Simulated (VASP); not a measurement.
A run of VASP 6.6.1 is set up as follows.

INCAR

```
PREC     = Accurate       # precision mode
ENCUT    = 520            # plane-wave cutoff, eV
EDIFF    = 1E-7           # SCF threshold, eV
ISMEAR   = 0              # smearing method
SIGMA    = 0.1            # smearing width, eV
LREAL    = F              # projectors in reciprocal space
LASPH    = T              # aspherical terms in the spheres
NELM     = 150            # most SCF steps
ALGO     = Normal         # electronic algorithm
ISIF     = 2              # what is computed and relaxed
LWAVE    = F              # write WAVECAR
LCHARG   = F              # write CHGCAR
ISPIN    = 2              # spin polarisation
MAGMOM   = 2 0 0 0 0 0    # initial moments
LORBIT   = 11             # projections on sites
LMAXMIX  = 4              # l up to which the mixer works
GGA      = PE             # functional
NBANDS   = 34             # bands
```

KPOINTS

```
Automatic mesh
0
Gamma
  4 4 4
```

The input POSCAR:

```
VSbS4
1.0
    0.0000000000      3.8122068065      3.8122068065
    3.8122068065      0.0000000000      3.8122068065
    3.8122068065      3.8122068065      0.0000000000
V Sb S
1 1 4
Direct
    0.7500000000      0.7500000000      0.7500000000
    0.0000000000      0.0000000000      0.0000000000
    0.3765136687      0.3765136687      0.8704589940
    0.8704589940      0.3765136687      0.3765136687
    0.3765136687      0.3765136687      0.3765136687
    0.3765136687      0.8704589940      0.3765136687
```

Potentials or basis: VASP PAW PBE potentials, release 64 (V_sv, Sb, S).

Run with:

```sh
$ cat potpaw_PBE.64/V_sv/POTCAR potpaw_PBE.64/Sb/POTCAR potpaw_PBE.64/S/POTCAR > POTCAR
$ mpirun -np 1 vasp_std > vasp.out
```

Task: What does it give for the pressure?

Result: -3.2 GPa.

Task: What does it give for the site moments?

Result: V +0.00; Sb -0.00; S -0.03 μB.

Task: Estimate the largest force.

Result: 0.022 eV/Å.

Task: What does it give for the net moment?

Result: -0.16 μB per cell.

Forces on the atoms (eV/Å):
```
V    0.000  0.000  0.000
Sb   0.000  0.000  0.000
S   -0.012 -0.012  0.012
S    0.012 -0.012 -0.012
S    0.012  0.012  0.012
S   -0.012  0.012 -0.012
```

Caveat: the cell stands under tension; the moments typed at the start vanished in this run.

Cost: the PBE single point behind this (6 atoms in its input) took 72 s (wall time) on one MPI rank of AMD EPYC 9R45 (Zen 5). The host was shared with other jobs, which can slow a run.
